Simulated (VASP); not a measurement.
# HgH8 (Cm) in VASP: a series of runs

HgH8 is run at these levels: PBE; tasks: relaxation of cell and atoms.

Everything below comes from runs of VASP 6.6.1. Logs are shortened: lines on timing, memory, paths and dates and some standing lists are left out, and cuts for length are marked.

## Step 1: The cell of the first run

The structure is monoclinic, space group Cm (No. 8). Conventional cell: a = 11.271 Å, b = 7.503 Å, c = 5.188 Å, α = 90.00°, β = 115.58°, γ = 90.00°. Hg (site symmetry m) has 23 H at 3.25 to 4.47 Å within 4.5 Å. H (site symmetry 1) has 1 H at 0.75 Å within 1.0 Å. Within 1.0 Å of H (site symmetry 1) lie 1 H at 0.75 Å. H (site symmetry m) has 1 H at 0.75 Å within 1.0 Å. Within 1.0 Å of H (site symmetry m) lie 1 H at 0.75 Å. Within 1.0 Å of H (site symmetry m) lie 1 H at 0.75 Å. H (site symmetry m) has 1 H at 0.75 Å within 1.0 Å.

The cell was generated, and may not be a known phase.

## Step 2: Relaxation of cell and atoms, PBE

The input, INCAR:

```
PREC = Accurate
ENCUT = 600
EDIFF = 1E-7
ISMEAR = 0
SIGMA = 0.02
LREAL = False
LASPH = True
NELM = 100
ALGO = Normal
ISIF = 3
LWAVE = False
LCHARG = False
GGA = PE
IBRION = 2
NSW = 100
EDIFFG = -0.01
```

The input, KPOINTS:

```
Automatic mesh
0
Gamma
  4 4 6
```

The input, POSCAR:

```
HgH8
1.0
    5.6355784226     -3.7512626066      0.0000000000
    5.6355784226      3.7512626066      0.0000000000
   -2.2396910668      0.0000000000      4.6793206258
Hg H
1 8
Direct
    0.3834294598      0.3834294598      0.5980425371
    0.7688086723      0.3571951231      0.2082856511
    0.8731267076      0.3703324924      0.3217834778
    0.3703324924      0.8731267076      0.3217834778
    0.3571951231      0.7688086723      0.2082856511
    0.7613699088      0.7613699088      0.9868350285
    0.0497251673      0.0497251673      0.7898110010
    0.8221020577      0.8221020577      0.9611983004
    0.0067684510      0.0067684510      0.6317528251
```

Potentials or basis: VASP PAW PBE potentials, release 64 (Hg, H).

Run with:

```sh
$ cat potpaw_PBE.64/Hg/POTCAR potpaw_PBE.64/H/POTCAR > POTCAR
$ mpirun -np 1 vasp_std > vasp.out
```

OUTCAR:

```text
PREC = Accurate
   ENCUT = 600
   EDIFF = 1E-7
   ISMEAR = 0
   LREAL = False
   LASPH = True
   NELM = 100
   ISIF = 3
   GGA = PE
   IBRION = 2
   NSW = 100
   EDIFFG = -0.01

 ion  position               nearest neighbor table
   1  0.383  0.383  0.598-
   2  0.769  0.357  0.208-   3 0.75
   3  0.873  0.370  0.322-   2 0.75
   4  0.370  0.873  0.322-   5 0.75
   5  0.357  0.769  0.208-   4 0.75
   6  0.761  0.761  0.987-   8 0.75
   7  0.050  0.050  0.790-   9 0.75
   8  0.822  0.822  0.961-   6 0.75
   9  0.007  0.007  0.632-   7 0.75

  LATTYP: Found a base centered monoclinic cell.
 ALAT       =    11.2711568452
 B/A-ratio  =     0.6656393231
 C/A-ratio  =     0.4602635387
 COS(beta)  =    -0.4317308195

  Lattice vectors:

 A1 = (   5.6355784226,  -3.7512626066,   0.0000000000)
 A2 = (   5.6355784226,   3.7512626066,   0.0000000000)
 A3 = (  -2.2396910668,   0.0000000000,   4.6793206258)

Analysis of symmetry for initial positions (statically):
=====================================================================
 Subroutine PRICEL returns:
 Original cell was already a primitive cell.

 Routine SETGRP: Setting up the symmetry group for a
 base centered monoclinic supercell.

 Subroutine GETGRP returns: Found  2 space group operations
 (whereof  2 operations were pure point group operations)
 out of a pool of  4 trial point group operations.

The static configuration has the point symmetry C_1h.

Analysis of symmetry for dynamics (positions and initial velocities):
=====================================================================
 Subroutine PRICEL returns:
 Original cell was already a primitive cell.

 Routine SETGRP: Setting up the symmetry group for a
 base centered monoclinic supercell.

 Subroutine GETGRP returns: Found  2 space group operations
 (whereof  2 operations were pure point group operations)
 out of a pool of  4 trial point group operations.

The dynamic configuration has the point symmetry C_1h.

 Subroutine INISYM returns: Found  2 space group operations
 (whereof  2 operations are pure point group operations),
 and found     1 'primitive' translations

----------------------------------------------------------------------------------------

                                     Primitive cell

  volume of cell :     197.8467
[... 121 lines left out ...]
   IMIX   =      4    mixing-type and parameters
     AMIX     =   0.40;   BMIX     =  1.00
     AMIX_MAG =   1.60;   BMIX_MAG =  1.00
  volume/ion in A,a.u.               =      21.98       148.35
  Fermi-wavevector in a.u.,A,eV,Ry     =   0.762621  1.441144  7.913016  0.581590
  Thomas-Fermi vector in A             =   1.862122
   LORBIT       =      0    0 simple, 1 ext, 2 COOP (PROOUT), +10 PAW based schemes
   GGA     = PE    functional components
   LHFCALC =     F    Hartree Fock is set to
   AEXX    =    0.0000 exact exchange contribution
   IVDW    =     0    specifies the selected vdW correction
   LEPSILON=     F    determine dielectric tensor
   LRPA    =     F    only Hartree local field effects (RPA)
 conjugate gradient relaxation of ions
 non-spin polarized calculation
 Gauss-broadening in eV      SIGMA  =   0.02
  energy-cutoff  :      600.00
  volume of cell :      197.85
 maximum number of plane-waves:      6621
   NGX = 27   NGY = 27   NGZ = 21

--------------------------------------- Ionic step        1  -------------------------------------------

 number of electron      20.0000002 magnetization

 Free energy of the ion-electron system (eV)
  ---------------------------------------------------
  ext. energy  EPLUGINS =         0.00000000
  ---------------------------------------------------
  free energy    TOTEN  =       -27.19580383 eV

  energy without entropy =      -27.19580383  energy(sigma->0) =      -27.19580383

------------------------ aborting loop because EDIFF is reached ----------------------------------------

  FORCE on cell =-STRESS in cart. coord.  units (eV):
  Direction    XX          YY          ZZ          XY          YZ          ZX
  --------------------------------------------------------------------------------------
  -------------------------------------------------------------------------------------
  Total        0.0071669      0.0496206     -0.0040227      0.0000000      0.0000000      0.0269340
  in kB        0.0580380      0.4018317     -0.0325765      0.0000000      0.0000000      0.2181140
  external PRESSURE =       0.1424311 kB  Pullay stress =       0.0000000 kB
[... 73 lines left out ...]
--------------------------------------- Ionic step        3  -------------------------------------------

 number of electron      20.0000002 magnetization

 Free energy of the ion-electron system (eV)
  ---------------------------------------------------
  ext. energy  EPLUGINS =         0.00000000
  ---------------------------------------------------
  free energy    TOTEN  =       -27.19585015 eV

  energy without entropy =      -27.19585015  energy(sigma->0) =      -27.19585015

 E-fermi :  -5.1513     XC(G=0):  -5.0009

 val. band max:       -5.2430762011   @ k =  -0.2500  -0.2500   0.3333
 cond. band min:      -0.4508966632   @ k =   0.5000   0.2500   0.5000
 fundamental gap:      4.7921795378
 Fermi energy:        -5.1513165324

 k-point     1 :       0.0000    0.0000    0.0000
  band No.  band energies     occupation
      1      -9.5504      2.00000
      2      -8.9359      2.00000
      3      -8.7328      2.00000
      4      -8.6938      2.00000
      5      -8.5017      2.00000
      6      -8.4771      2.00000
      7      -8.4760      2.00000
      8      -8.4560      2.00000
      9      -8.3700      2.00000
     10      -5.2732      2.00000
     11      -0.0053      0.00000
     12       0.0340      0.00000
     13       1.7260      0.00000
     14       2.1556      0.00000
[... 401 lines left out ...]
      2      -9.0924      2.00000
      3      -8.8090      2.00000
      4      -8.7749      2.00000
      5      -8.4881      2.00000
      6      -8.4756      2.00000
      7      -8.4722      2.00000
      8      -8.4378      2.00000
      9      -8.4218      2.00000
     10      -5.3531      2.00000
     11      -0.1581      0.00000
     12       0.2227      0.00000
     13       0.6824      0.00000
     14       1.8774      0.00000
     15       2.5008      0.00000

 [... further k-points ...]

------------------------ aborting loop because EDIFF is reached ----------------------------------------

  FORCE on cell =-STRESS in cart. coord.  units (eV):
  Direction    XX          YY          ZZ          XY          YZ          ZX
  --------------------------------------------------------------------------------------
  -------------------------------------------------------------------------------------
  Total        0.0480524      0.0560560      0.0307216      0.0000000      0.0000000      0.0349180
  in kB        0.3890942      0.4539013      0.2487615      0.0000000      0.0000000      0.2827413
  external PRESSURE =       0.3639190 kB  Pullay stress =       0.0000000 kB
[... 24 lines left out ...]
  FREE ENERGIE OF THE ION-ELECTRON SYSTEM (eV)
  ---------------------------------------------------
  free  energy   TOTEN  =       -27.1958501538 eV

  energy  without entropy=      -27.1958501538  energy(sigma->0) =      -27.19585015

 reached required accuracy - stopping structural energy minimisation
```

OSZICAR:

```text
N       E                     dE             d eps       ncg     rms          rms(c)
DAV:   1     0.878320738731E+02    0.87832E+02   -0.79248E+03  1020   0.113E+03
DAV:   2    -0.228131216121E+02   -0.11065E+03   -0.10572E+03  1118   0.218E+02
DAV:   3    -0.297696335868E+02   -0.69565E+01   -0.69431E+01  1293   0.614E+01
DAV:   4    -0.298074030155E+02   -0.37769E-01   -0.37762E-01  1209   0.481E+00
[... 20 lines left out ...]
DAV:   1    -0.271958728889E+02   -0.19371E-03   -0.33883E-03  1258   0.411E-01    0.334E-02
DAV:   2    -0.271958561543E+02    0.16735E-04   -0.48316E-05  1216   0.613E-02    0.177E-02
DAV:   3    -0.271958501685E+02    0.59858E-05   -0.12464E-05  1223   0.241E-02    0.608E-03
DAV:   4    -0.271958501211E+02    0.47416E-07   -0.15859E-06  1181   0.113E-02    0.130E-03
DAV:   5    -0.271958501538E+02   -0.32676E-07   -0.80601E-08   727   0.268E-03
   3 F= -.27195850E+02 E0= -.27195850E+02  d E =-.463273E-04
```

CONTCAR:

```text
HgH8
   1.00000000000000
     5.6356528074796950   -3.7516054179243379    0.0002795474042138
     5.6356528074796950    3.7516054179243379    0.0002795474042138
    -2.2394885185826157    0.0000000000000000    4.6791748607142791
  Hg              H
     1     8
Direct
     0.3834276302869765    0.3834276302869765    0.5980436658248086
     0.7688480775771610    0.3571991684004749    0.2083242776557251
     0.8730887968856768    0.3703283975905131    0.3217435959478703
     0.3703283975905131    0.8730887968856768    0.3217435959478703
     0.3571991684004749    0.7688480775771610    0.2083242776557251
     0.7614224390693198    0.7614224390693198    0.9868197557774582
     0.0497018474942246    0.0497018474942246    0.7897249867152688
     0.8220510186504822    0.8220510186504822    0.9612175706080172
     0.0067906640451641    0.0067906640451641    0.6318362237672482

  0.00000000E+00  0.00000000E+00  0.00000000E+00
  0.00000000E+00  0.00000000E+00  0.00000000E+00
  0.00000000E+00  0.00000000E+00  0.00000000E+00
  0.00000000E+00  0.00000000E+00  0.00000000E+00
  0.00000000E+00  0.00000000E+00  0.00000000E+00
  0.00000000E+00  0.00000000E+00  0.00000000E+00
  0.00000000E+00  0.00000000E+00  0.00000000E+00
  0.00000000E+00  0.00000000E+00  0.00000000E+00
  0.00000000E+00  0.00000000E+00  0.00000000E+00
```

Run time: 4.6 min. Hardware: 1 thread of Intel Xeon 8259CL, shared host; peak memory 0.43 GiB.

What came out:

| Quantity | Value |
| --- | --- |
| Free energy | -27.1959 eV |
| Energy gained by relaxing | 0.0 meV/atom |
| Ionic steps | 3 |
| Pressure after relaxing | 0.0 GPa |
| Largest force after relaxing | 0.005 eV/Å |
| Band gap on the k mesh | 4.79 eV (least direct gap 4.83 eV) |

Forces on the atoms (eV/Å):
```
Hg  -0.001  0.000  0.000
H    0.000  0.000 -0.001
H    0.000  0.000  0.001
H    0.000  0.000  0.001
H    0.000  0.000 -0.001
H   -0.005  0.000  0.003
H    0.000  0.000  0.002
H    0.005  0.000 -0.001
H   -0.001  0.000 -0.003
```

Final structure:
```cif
data_structure
_symmetry_space_group_name_H-M 'P 1'
_symmetry_Int_Tables_number 1
_cell_length_a 6.7702
_cell_length_b 6.7702
_cell_length_c 5.1875
_cell_angle_alpha 111.059
_cell_angle_beta 111.059
_cell_angle_gamma 67.303
_cell_volume 197.87
loop_
_atom_site_label
_atom_site_type_symbol
_atom_site_fract_x
_atom_site_fract_y
_atom_site_fract_z
_atom_site_occupancy
Hg1 Hg 0.38343 0.38343 0.59804 1
H1 H 0.76885 0.35720 0.20832 1
H2 H 0.87309 0.37033 0.32174 1
H3 H 0.37033 0.87309 0.32174 1
H4 H 0.35720 0.76885 0.20832 1
H5 H 0.76142 0.76142 0.98682 1
H6 H 0.04970 0.04970 0.78973 1
H7 H 0.82205 0.82205 0.96122 1
H8 H 0.00679 0.00679 0.63184 1
```

Caveat: spin-orbit coupling is left out, which moves the levels of the heavy elements. A k mesh can miss the band edges.

## Step 3: Relaxation of cell and atoms, PBE

This run uses another cell than the first one, of 23.35 Å³/atom.

The input, INCAR:

```
ALGO = Normal ; EDIFF = 1E-6
EDIFFG = -0.01 ; ENCUT = 600
GGA = PE ; IBRION = 2
ISIF = 3 ; ISMEAR = 0
LASPH = True ; LCHARG = False
LREAL = False ; LWAVE = False
NELM = 60 ; NSW = 100
PREC = Accurate ; SIGMA = 0.02
```

The input, KPOINTS:

```
k-points
0
Gamma
  4 4 6
```

The input, POSCAR:

```
HgH8
1.0
    5.8485014302     -3.9422960716      0.5115707309
    5.8485014302      3.9422960716      0.5115707309
   -1.8995446664      0.0000000000      4.3916090436
Hg H
1 8
Direct
    0.3684005791      0.3684005791      0.6491701104
    0.7817851128      0.3753431124      0.2016868063
    0.8740288671      0.3843290491      0.3187138592
    0.3843290491      0.8740288671      0.3187138592
    0.3753431124      0.7817851128      0.2016868063
    0.7701713917      0.7701713917      1.0218588872
    0.0293224492      0.0293224492      0.7629248447
    0.8182344866      0.8182344866      0.9490691659
   -0.0087570079     -0.0087570079      0.6039536107
```

Potentials or basis: VASP PAW PBE potentials, release 64 (Hg, H).

Run with:

```sh
$ cat potpaw_PBE.64/Hg/POTCAR potpaw_PBE.64/H/POTCAR > POTCAR
$ mpirun -np 1 vasp_std > vasp.out
```

Wall time 4 min (1 thread of Intel Xeon 8259CL, shared host); peak memory 0.45 GiB.

The run converged. Its results:

* Free energy: -27.2071 eV
* Relaxed volume: 23.35 Å³/atom
* Relaxed cell: a = 7.071 Å, b = 7.071 Å, c = 4.784 Å, α = 105.18°, β = 105.18°, γ = 67.76°
* Space group after relaxing (to 0.1 Å): Cm (No. 8)
* Energy gained by relaxing: 0.0 meV/atom
* Ionic steps: 3
* Pressure after relaxing: 0.0 GPa
* Largest force after relaxing: 0.008 eV/Å
* Band gap on the k mesh: 4.56 eV

Forces on the atoms (eV/Å):
```
Hg   0.000  0.000  0.000
H   -0.001  0.001 -0.002
H    0.001 -0.001  0.002
H    0.001  0.001  0.002
H   -0.001 -0.001 -0.002
H   -0.005  0.000  0.003
H    0.002  0.000  0.008
H    0.006  0.000 -0.003
H   -0.002  0.000 -0.008
```

Final structure:
```
Hg H
1.0
     5.84813   -3.94211    0.51180
     5.84813    3.94211    0.51180
    -1.89918    0.00000    4.39079
Hg H
1 8
Direct
  0.36840 0.36840 0.64917
  0.78180 0.37535 0.20170
  0.87402 0.38433 0.31870
  0.38433 0.87402 0.31870
  0.37535 0.78180 0.20170
  0.77019 0.77019 0.02183
  0.02930 0.02930 0.76284
  0.81822 0.81822 0.94910
  0.99126 0.99126 0.60404
```

Levels at points of the mesh, in eV from the valence-band top:
```tsv
k point	band 6	band 7	band 8	band 9	band 10	band 11	band 12	band 13	band 14	band 15
(0.00, 0.00, 0.00)	-3.31	-3.30	-3.28	-3.24	-0.29	4.97	5.01	7.29	7.42	8.17
(0.50, 0.00, 0.00)	-3.32	-3.30	-3.29	-3.26	-0.41	5.04	5.73	7.43	7.63	7.91
(0.50, 0.50, 0.00)	-3.32	-3.31	-3.30	-3.28	-0.51	5.43	5.76	7.24	7.58	7.88
(0.00, 0.00, 0.50)	-3.32	-3.31	-3.30	-3.28	-0.09	4.84	6.12	6.16	6.50	7.14
(0.50, 0.00, 0.50)	-3.31	-3.30	-3.28	-3.26	-0.06	4.65	5.40	5.85	6.75	7.56
(0.50, 0.50, 0.50)	-3.31	-3.30	-3.26	-3.25	0.00	4.56	5.26	5.47	6.47	7.22
```

Caveat: spin-orbit coupling is left out, which moves the levels of the heavy elements. A k mesh can miss the band edges.
